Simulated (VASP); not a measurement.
# CsZn4As3 (P1) in VASP: notebook

Runs on CsZn4As3. Level: PBE. Tasks: single point.

Everything below comes from runs of VASP 6.6.1. Logs are shortened: lines on timing, memory, paths and dates and some standing lists are left out, and cuts for length are marked.

## (1) The cell of the first run

The typed cell holds 8 atoms: a = 4.254 Å, b = 4.349 Å, c = 10.100 Å, α = 87.01°, β = 87.68°, γ = 91.21°.

## (2) Single point, PBE

INCAR reads:

```
SYSTEM = CsZn4As3
  PREC = Accurate
  ENCUT = 400
  EDIFF = 1E-6
  ISMEAR = -1
  SIGMA = 0.05
  LREAL = .FALSE.
  LASPH = .TRUE.
  NELM = 120
  ALGO = Normal
  ISIF = 2
  LWAVE = .FALSE.
  LCHARG = .TRUE.
  GGA = PE
  LELF = .TRUE.
  LVHAR = .TRUE.
  NBANDS = 46
  GGA_COMPAT = .FALSE.
```

KPOINTS reads:

```
Automatic mesh
0
G
  4 3 2
  0 0 0
```

POSCAR reads:

```
CsZn4As3
1.0
    4.2527460000     -0.0463510000      0.0840860000
   -0.0463510000      4.3476070000      0.1090320000
    0.2127040000      0.2758090000     10.0939490000
Cs Zn As
1 4 3
Direct
    0.9815944890      0.9791170309      0.5178323724
    0.9784411854      0.5338424305      0.1597868076
    0.5227593441      0.9782541425      0.1430078805
    0.5179087125      0.0281720532      0.8422624755
    0.5050110095      0.4755766194      0.2572161375
    0.0260403746      0.5072825809      0.8285831774
    0.5048031949      0.4813821028      0.6963657202
    0.9877637945      0.0005158945      0.9971245788
```

Potentials or basis: VASP PAW PBE potentials, release 64 (Cs_sv, Zn, As).

Launch:

```bash
$ cat potpaw_PBE.64/Cs_sv/POTCAR potpaw_PBE.64/Zn/POTCAR potpaw_PBE.64/As/POTCAR > POTCAR
$ mpirun -np 1 vasp_std > vasp.out
```

OUTCAR:

```text
SYSTEM = CsZn4As3
   PREC = Accurate
   ENCUT = 400
   EDIFF = 1E-6
   ISMEAR = -1
   LREAL = .FALSE.
   LASPH = .TRUE.
   NELM = 120
   ISIF = 2
   GGA = PE

 ion  position               nearest neighbor table
   1  0.982  0.979  0.518-
   2  0.978  0.534  0.160-   5 2.21   5 2.50   8 2.54   3 2.77   8 2.91   3 2.98
   3  0.523  0.978  0.143-   8 2.42   5 2.42   5 2.50   8 2.76   2 2.77   2 2.98   4 3.03
   4  0.518  0.028  0.842-   7 2.40   8 2.59   8 2.69   7 2.86   6 2.96   3 3.03
   5  0.505  0.476  0.257-   2 2.21   3 2.42   2 2.50   3 2.50
   6  0.026  0.507  0.829-   7 2.40   7 2.64   8 2.71   8 2.81   4 2.96
   7  0.505  0.481  0.696-   6 2.40   4 2.40   6 2.64   4 2.86
   8  0.988  0.001  0.997-   3 2.42   2 2.54   4 2.59   4 2.69   6 2.71   3 2.76   6 2.81   2 2.91

  LATTYP: Found a triclinic cell.
 ALAT       =    15.9801459208
 B/A-ratio  =     0.6030026783
 C/A-ratio  =     1.4345403323
 COS(alpha) =     0.0019336069
 COS(beta)  =     0.6900503187
 COS(gamma) =     0.7231654761

  Lattice vectors:

 A1 = (   8.3854900000,  -9.0637250000, -10.1438410000)
 A2 = (   8.5518430000,  -4.4403090000,   0.0591400000)
 A3 = (  -4.5854520000,  -9.2004810000, -20.4900480000)

Analysis of symmetry for initial positions (statically):
=====================================================================
 Subroutine PRICEL returns:
 Original cell was already a primitive cell.

 Routine SETGRP: Setting up the symmetry group for a
 triclinic supercell.

 Subroutine GETGRP returns: Found  1 space group operations
 (whereof  1 operations were pure point group operations)
 out of a pool of  2 trial point group operations.

The static configuration has the point symmetry C_1 .

Analysis of symmetry for dynamics (positions and initial velocities):
=====================================================================
 Subroutine PRICEL returns:
 Original cell was already a primitive cell.

 Routine SETGRP: Setting up the symmetry group for a
 triclinic supercell.

 Subroutine GETGRP returns: Found  1 space group operations
 (whereof  1 operations were pure point group operations)
 out of a pool of  2 trial point group operations.

The dynamic configuration has the point symmetry C_1 .

 Subroutine INISYM returns: Found  1 space group operations
 (whereof  1 operations are pure point group operations),
 and found     1 'primitive' translations

----------------------------------------------------------------------------------------

                                     Primitive cell

  volume of cell :     186.4002

  direct lattice vectors                    reciprocal lattice vectors
     4.252746000 -0.046351000  0.084086000     0.235270349  0.002634418 -0.005029701
    -0.046351000  4.347607000  0.109032000     0.002634419  0.230198813 -0.006345510
     0.212704000  0.275809000 10.093949000    -0.001988338 -0.002508488  0.099179696

  length of vectors
     4.253829735  4.349220967 10.099956436     0.235338852  0.230301323  0.099231336

  position of ions in fractional coordinates (direct lattice)
     0.981594489  0.979117031  0.517832372
     0.978441185  0.533842431  0.159786808
     0.522759344  0.978254142  0.143007881
     0.517908713  0.028172053  0.842262475
     0.505011010  0.475576619  0.257216138
     0.026040375  0.507282581  0.828583177
     0.504803195  0.481382103  0.696365720
     0.987763794  0.000515894  0.997124579

  ion indices of the primitive-cell ions
   primitive index   ion index
                 1           1
                 2           2
                 3           3
                 4           4
                 5           5
                 6           6
                 7           7
                 8           8

----------------------------------------------------------------------------------------

 KPOINTS: Automatic mesh

Automatic generation of k-mesh.
 Grid dimensions read from file:
 generate k-points for:    4    3    2

 Generating k-lattice:

  Cartesian coordinates                     Fractional coordinates (reciprocal lattice)
     0.058817587  0.000658605 -0.001257425     0.250000000 -0.000000000  0.000000000
     0.000878140  0.076732938 -0.002115170    -0.000000000  0.333333333 -0.000000000
    -0.000994169 -0.001254244  0.049589848     0.000000000  0.000000000  0.500000000

  Length of vectors
     0.058834713  0.076767108  0.049615668

  Shift w.r.t. Gamma in fractional coordinates (k-lattice)
     0.000000000  0.000000000  0.000000000

 Subroutine IBZKPT returns following result:
 ===========================================

 Found     14 irreducible k-points:

 Following reciprocal coordinates:
            Coordinates               Weight
  0.000000  0.000000  0.000000      1.000000
  0.250000 -0.000000  0.000000      2.000000
  0.500000 -0.000000  0.000000      1.000000
  0.000000  0.333333  0.000000      2.000000
  0.250000  0.333333  0.000000      2.000000
  0.500000  0.333333 -0.000000      2.000000
 -0.250000  0.333333 -0.000000      2.000000
  0.000000  0.000000  0.500000      1.000000
  0.250000  0.000000  0.500000      2.000000
  0.500000 -0.000000  0.500000      1.000000
  0.000000  0.333333  0.500000      2.000000
  0.250000  0.333333  0.500000      2.000000
  0.500000  0.333333  0.500000      2.000000
 -0.250000  0.333333  0.500000      2.000000
   k-points           NKPTS =     14   k-points in BZ     NKDIM =     14   number of bands    NBANDS=     46
   number of dos      NEDOS =    301   number of ions     NIONS =      8
   total plane-waves  NPLWV =  54880
   dimension x,y,z NGX =    28 NGY =   28 NGZ =   70
   dimension x,y,z NGXF=    56 NGYF=   56 NGZF=  140
   ions per type =               1   4   3
   NGX,Y,Z   is equivalent  to a cutoff of  10.94, 10.70, 11.52 a.u.
   NGXF,Y,Z  is equivalent  to a cutoff of  21.89, 21.41, 23.04 a.u.
 SYSTEM =  CsZn4As3
   PREC   = accura    normal or accurate (medium, high low for compatibility)
   ISTART =      0    job   : 0-new  1-cont  2-samecut
   ICHARG =      2    charge: 1-file 2-atom 10-const
   ISPIN  =      1    spin polarized calculation?
   LNONCOLLINEAR =      F non collinear calculations
   LSORBIT =      F    spin-orbit coupling
   LASPH  =      T    aspherical Exc in radial PAW
   ENCUT  =  400.0 eV  29.40 Ry    5.42 a.u.   6.94  7.09 16.47*2*pi/ulx,y,z
   NELM   =    120;   NELMIN=  2; NELMDL= -5     # of ELM steps
   EDIFF  = 0.1E-05   stopping-criterion for ELM
   LREAL  =      F    real-space projection
   EDIFFG = 0.1E-04   stopping-criterion for IOM
   NSW    =      0    number of steps for IOM
   IBRION =     -1    ionic relax: 0-MD 1-quasi-New 2-CG
   NFREE  =      0    steps in history (QN), initial steepest desc. (CG)
   ISIF   =      2    stress and relaxation
   ISYM   =      2    0-nonsym 1-usesym 2-fastsym
   POTIM  = 0.5000    time-step for ionic-motion
   TEBEG  =    0.0;   TEEND  =   0.0 temperature during run
   PSTRESS=    0.0 pullay stress
   NELECT =      72.0000    total number of electrons
   NUPDOWN=      -1.0000    fix difference up-down
   EMIN   =  10.00;   EMAX   =-10.00  energy-range for DOS
   EFERMI =   0.00;   METHOD = LEGACY
   ISMEAR =    -1;   SIGMA  =   0.05  broadening in eV -4-tet -1-fermi 0-gaus
   EFERMI_NEDOS =   21; number of points for ismear=-14 and -15
   IALGO  =     38    algorithm
   IMIX   =      4    mixing-type and parameters
     AMIX     =   0.40;   BMIX     =  1.00
     AMIX_MAG =   1.60;   BMIX_MAG =  1.00
  volume/ion in A,a.u.               =      23.30       157.24
  Fermi-wavevector in a.u.,A,eV,Ry     =   1.192258  2.253041 19.340391  1.421479
  Thomas-Fermi vector in A             =   2.328300
   LORBIT       =      0    0 simple, 1 ext, 2 COOP (PROOUT), +10 PAW based schemes
   GGA     = PE    functional components
   LHFCALC =     F    Hartree Fock is set to
   AEXX    =    0.0000 exact exchange contribution
   IVDW    =     0    specifies the selected vdW correction
   LEPSILON=     F    determine dielectric tensor
   LRPA    =     F    only Hartree local field effects (RPA)
 non-spin polarized calculation
  energy-cutoff  :      400.00
  volume of cell :      186.40
 maximum number of plane-waves:      3403
   NGX = 13   NGY = 15   NGZ = 33

 number of electron      72.0000019 magnetization

 Free energy of the ion-electron system (eV)
  ---------------------------------------------------
  ext. energy  EPLUGINS =         0.00000000
  ---------------------------------------------------
  free energy    TOTEN  =       -18.04039910 eV

  energy without entropy =      -18.00384900  energy(sigma->0) =      -18.02212405

 E-fermi :   3.3932     XC(G=0):  -9.5842

 val. band max:        3.3870345848   @ k =   0.5000  -0.0000   0.0000
 cond. band min:       3.4033628036   @ k =   0.2500   0.3333   0.5000
 fundamental gap:      0.0163282188
 Fermi energy:         3.3932303170

 k-point     1 :       0.0000    0.0000    0.0000
  band No.  band energies     occupation
      1     -19.1246      2.00000
      2     -10.8867      2.00000
      3      -8.7902      2.00000
      4      -6.0859      2.00000
      5      -5.8163      2.00000
      6      -5.7877      2.00000
[... 38 lines left out ...]
     45       7.8024      0.00000
     46       8.1359      0.00000

 k-point     2 :       0.2500   -0.0000    0.0000
  band No.  band energies     occupation
      1     -19.0962      2.00000
      2     -10.4967      2.00000
      3      -8.6652      2.00000
      4      -6.7113      2.00000
      5      -5.9757      2.00000
      6      -5.7708      2.00000
[... 38 lines left out ...]
     45       7.5210      0.00000
     46       7.7128      0.00000

 k-point     3 :       0.5000   -0.0000    0.0000
  band No.  band energies     occupation
      1     -19.0674      2.00000
      2      -9.8079      2.00000
      3      -8.8332      2.00000
      4      -7.3642      2.00000
      5      -6.3110      2.00000
      6      -5.8301      2.00000
[... 38 lines left out ...]
     45       7.6875      0.00000
     46       8.3208      0.00000

 k-point     4 :       0.0000    0.3333    0.0000
  band No.  band energies     occupation
      1     -19.0896      2.00000
      2     -10.4762      2.00000
      3      -8.7924      2.00000
      4      -6.4891      2.00000
      5      -6.1568      2.00000
      6      -5.6990      2.00000
[... 430 lines left out ...]
     45       7.9408      0.00000
     46       8.1481      0.00000

 k-point    13 :       0.5000    0.3333    0.5000
  band No.  band energies     occupation
      1     -19.0359      2.00000
      2      -9.2847      2.00000
      3      -8.5315      2.00000
      4      -7.7782      2.00000
      5      -6.3705      2.00000
      6      -6.1202      2.00000
[... 38 lines left out ...]
     45       8.3083      0.00000
     46       8.5588      0.00000

 k-point    14 :      -0.2500    0.3333    0.5000
  band No.  band energies     occupation
      1     -19.0631      2.00000
      2     -10.0697      2.00000
      3      -8.6087      2.00000
      4      -6.7879      2.00000
      5      -6.1970      2.00000
      6      -6.0131      2.00000
[... 38 lines left out ...]
     45       7.8428      0.00000
     46       8.1400      0.00000

------------------------ aborting loop because EDIFF is reached ----------------------------------------

  FORCE on cell =-STRESS in cart. coord.  units (eV):
  Direction    XX          YY          ZZ          XY          YZ          ZX
  --------------------------------------------------------------------------------------
  -------------------------------------------------------------------------------------
  Total       11.3087858      5.6192720      7.0168819     -0.0362753     -2.9051568     -3.4173765
  in kB       97.2030907     48.2996689     60.3126297     -0.3117993    -24.9708697    -29.3735829
  external PRESSURE =      68.6051298 kB  Pullay stress =       0.0000000 kB

 VOLUME and BASIS-vectors are now :
 -----------------------------------------------------------------------------
  energy-cutoff  :      400.00
  volume of cell :      186.40
      direct lattice vectors                 reciprocal lattice vectors
     4.252746000 -0.046351000  0.084086000     0.235270349  0.002634418 -0.005029701
    -0.046351000  4.347607000  0.109032000     0.002634419  0.230198813 -0.006345510
     0.212704000  0.275809000 10.093949000    -0.001988338 -0.002508488  0.099179696

 POSITION                                       TOTAL-FORCE (eV/Angst)
 -----------------------------------------------------------------------------------
      4.23923      4.35414      5.41627         0.272192      0.173184     -0.636886
      4.17031      2.31966      1.75336         1.810185     -0.415973     -0.168232
      2.20824      4.26828      1.59413        -0.883222      0.523963      0.514192
      2.38038      0.33078      8.54837        -0.111154     -0.821879      0.112610
      2.18035      2.11515      2.69064        -1.677692     -0.532007      1.018792
      0.26347      2.43279      8.42118        -0.383585      0.434698      0.404734
      2.27261      2.26153      7.12401         0.143066      0.350835     -0.843506
      4.41278      0.23147     10.14804         0.830210      0.287180     -0.401704
 -----------------------------------------------------------------------------------
    total drift:                                0.001057      0.005456     -0.000540

  FREE ENERGIE OF THE ION-ELECTRON SYSTEM (eV)
  ---------------------------------------------------
  free  energy   TOTEN  =       -18.0403990996 eV

  energy  without entropy=      -18.0038490024  energy(sigma->0) =      -18.02212405
```

Wall time 84 s (1 thread of Intel Xeon (Emerald Rapids), shared host); peak memory 0.26 GiB.

What came out:

```
Free energy            : -18.0404 eV
Pressure               : 6.9 GPa
Largest force          : 2.034 eV/Å
Band gap on the k mesh : zero (bands 36 and 37 overlap by 0.06 eV)
```

Forces in eV/Å, atoms in the order of the input:
```
Cs   0.272  0.173 -0.637
Zn   1.810 -0.416 -0.168
Zn  -0.883  0.524  0.514
Zn  -0.111 -0.822  0.113
Zn  -1.678 -0.532  1.019
As  -0.384  0.435  0.405
As   0.143  0.351 -0.844
As   0.830  0.287 -0.402
```

Caveat: the k points lie up to 0.48 Å⁻¹ apart; semilocal functionals underestimate gaps, and a narrow one can read as zero; spin-orbit coupling is left out, which moves the levels of the heavy elements; forces of over 1 eV/Å act on the atoms, so gaps and moduli don't describe the material at rest.

## (3) Single point, PBE

INCAR reads:

```
ALGO = Normal ; EDIFF = 1E-6
ENCUT = 400 ; GGA = PE
GGA_COMPAT = F ; ISIF = 2
ISMEAR = -1 ; LASPH = T
LCHARG = F ; LREAL = F
LWAVE = F ; NBANDS = 46
NELM = 120 ; PREC = Accurate
SIGMA = 0.05
```

KPOINTS reads:

```
k-points
0
Gamma
  4 3 2
```

POSCAR reads:

```
CsZn4As3
1.0
    4.2527460000     -0.0463510000      0.0840860000
   -0.0463510000      4.3476070000      0.1090320000
    0.2127040000      0.2758090000     10.0939490000
Cs Zn As
1 4 3
Direct
    0.9782679119      0.9832591183      0.5172074533
    1.0123174297      0.5358108140      0.1565107721
    0.5196309280      0.9834171259      0.1519248193
    0.5183933746      0.0192480578      0.8429640095
    0.4805708893      0.4632496819      0.2627085472
    0.0160077144      0.5086602101      0.8274323295
    0.5037077588      0.4880782141      0.6918523251
    0.9988654356     -0.0025841880      0.9935696287
```

Potentials or basis: VASP PAW PBE potentials, release 64 (Cs_sv, Zn, As).

Launch:

```bash
$ cat potpaw_PBE.64/Cs_sv/POTCAR potpaw_PBE.64/Zn/POTCAR potpaw_PBE.64/As/POTCAR > POTCAR
$ mpirun -np 1 vasp_std > vasp.out
```

Wall time 79 s (1 thread of Intel Xeon (Emerald Rapids), shared host); peak memory 0.26 GiB.

Results (log left out):

| Item | Value |
| --- | --- |
| Free energy | -18.3593 eV |
| Pressure | 5.6 GPa |
| Largest force | 0.963 eV/Å |
| Band gap on the k mesh | zero (bands 36 and 37 overlap by 0.19 eV) |

Forces in eV/Å, atoms in the order of the input:
```
Cs   0.295  0.188 -0.633
Zn  -0.590 -0.400  0.094
Zn  -0.248  0.049  0.265
Zn  -0.082 -0.454 -0.191
Zn   0.591 -0.019  0.761
As  -0.235  0.295  0.198
As  -0.029  0.109 -0.337
As   0.299  0.232 -0.157
```

Stress tensor (GPa, compression positive):
```
 7.37 -0.09 -0.50
-0.09  4.16 -1.87
-0.50 -1.87  5.38
```

Levels at points of the mesh, in eV from the Fermi level:
```csv
k point,band 34,band 35,band 36,band 37,band 38,band 39
"(0.00, 0.00, 0.00)",-1.85,-1.51,0.04,0.26,0.86,1.17
"(0.50, 0.00, 0.00)",-2.14,-1.15,-0.02,0.27,0.80,1.28
"(0.00, 0.00, 0.50)",-1.78,-1.40,-0.76,0.19,0.62,0.99
"(0.50, 0.00, 0.50)",-2.12,-0.96,-0.19,0.30,1.21,1.42
```

Caveat: the k points lie up to 0.48 Å⁻¹ apart; semilocal functionals underestimate gaps, and a narrow one can read as zero; spin-orbit coupling is left out, which moves the levels of the heavy elements.

## (4) Single point, PBE

INCAR reads:

```
SYSTEM = CsZn4As3
  ALGO = Normal
  EDIFF = 1E-6
  ENCUT = 400
  GGA = PE
  GGA_COMPAT = .FALSE.
  ISIF = 2
  ISMEAR = -1
  LASPH = .TRUE.
  LCHARG = .FALSE.
  LREAL = .FALSE.
  LWAVE = .FALSE.
  NBANDS = 46
  NELM = 120
  PREC = Accurate
  SIGMA = 0.05
```

KPOINTS reads:

```
k-points
0
G
  4 3 2
  0 0 0
```

POSCAR reads:

```
CsZn4As3
1.0
    4.2527460000     -0.0463510000      0.0840860000
   -0.0463510000      4.3476070000      0.1090320000
    0.2127040000      0.2758090000     10.0939490000
Cs Zn As
1 4 3
Direct
    0.9762528655      0.9874274316      0.5159036977
    1.0389650640      0.5353130104      0.1538183258
    0.5153255170      0.9881641698      0.1603442640
    0.5183448195      0.0089343412      0.8431588399
    0.4620209729      0.4522403800      0.2693882079
    0.0061680909      0.5112710976      0.8268043993
    0.5025997294      0.4944894780      0.6872512653
    1.0101206339     -0.0041016809      0.9901148907
```

Launch:

```bash
$ cat potpaw_PBE.64/Cs_sv/POTCAR potpaw_PBE.64/Zn/POTCAR potpaw_PBE.64/As/POTCAR > POTCAR
$ mpirun -np 1 vasp_std > vasp.out
```

It took 74 s on 1 thread of Intel Xeon (Emerald Rapids), shared host; peak memory 0.26 GiB.

The run converged. Its results:

- Free energy: -18.2336 eV
- Pressure: 5.4 GPa
- Largest force: 2.182 eV/Å
- Band gap on the k mesh: zero (bands 36 and 37 overlap by 0.29 eV)

Forces in eV/Å, atoms in the order of the input:
```
Cs   0.292  0.195 -0.609
Zn  -1.881 -0.219 -0.355
Zn   0.175 -0.405  0.032
Zn  -0.014 -0.176 -0.403
Zn   1.781  0.328  1.218
As  -0.130  0.156 -0.012
As  -0.151 -0.074  0.044
As  -0.071  0.197  0.086
```

Stress tensor (GPa, compression positive):
```
 6.69 -0.22  1.01
-0.22  3.81 -1.46
 1.01 -1.46  5.55
```

Levels at points of the mesh, in eV from the Fermi level:
| k point | band 34 | band 35 | band 36 | band 37 | band 38 | band 39 |
| --- | --- | --- | --- | --- | --- | --- |
| (0.00, 0.00, 0.00) | -1.75 | -1.49 | 0.12 | 0.33 | 0.81 | 1.25 |
| (0.50, 0.00, 0.00) | -2.01 | -1.13 | -0.06 | 0.33 | 0.86 | 1.26 |
| (0.00, 0.00, 0.50) | -1.68 | -1.35 | -0.74 | 0.21 | 0.63 | 1.05 |
| (0.50, 0.00, 0.50) | -1.99 | -0.97 | -0.17 | 0.38 | 1.22 | 1.43 |

Caveat: the k points lie up to 0.48 Å⁻¹ apart; semilocal functionals underestimate gaps, and a narrow one can read as zero; spin-orbit coupling is left out, which moves the levels of the heavy elements; forces of over 1 eV/Å act on the atoms, so gaps and moduli don't describe the material at rest.

## (5) Overview

| cell | gap on the mesh (eV) | pressure (GPa) | largest force (eV/Å) |
| --- | --- | --- | --- |
| as given, atomic positions A | none | 6.9 | 2.03 |
| as given, atomic positions B | none | 5.6 | 0.96 |
| as given, atomic positions C | none | 5.4 | 2.18 |

Alike in all rows: task single point; level PBE; potentials or basis VASP PAW PBE potentials, release 64 (Cs_sv, Zn, As); no spin polarisation; k mesh 4 × 3 × 2; cutoff (eV) 400; smearing fermi-dirac 0.05 eV.

Caveats: all runs use coarse meshes; semilocal functionals underestimate gaps, and a narrow one can read as zero; spin-orbit coupling is left out, which moves the levels of the heavy elements; forces of over 1 eV/Å act on the atoms, so gaps and moduli don't describe the material at rest (at least some runs).

Total energies depend on the potentials used, so only differences within one code and one set of settings carry meaning.

The gap in the log of VASP goes by the Fermi energy; the results here count the filled bands.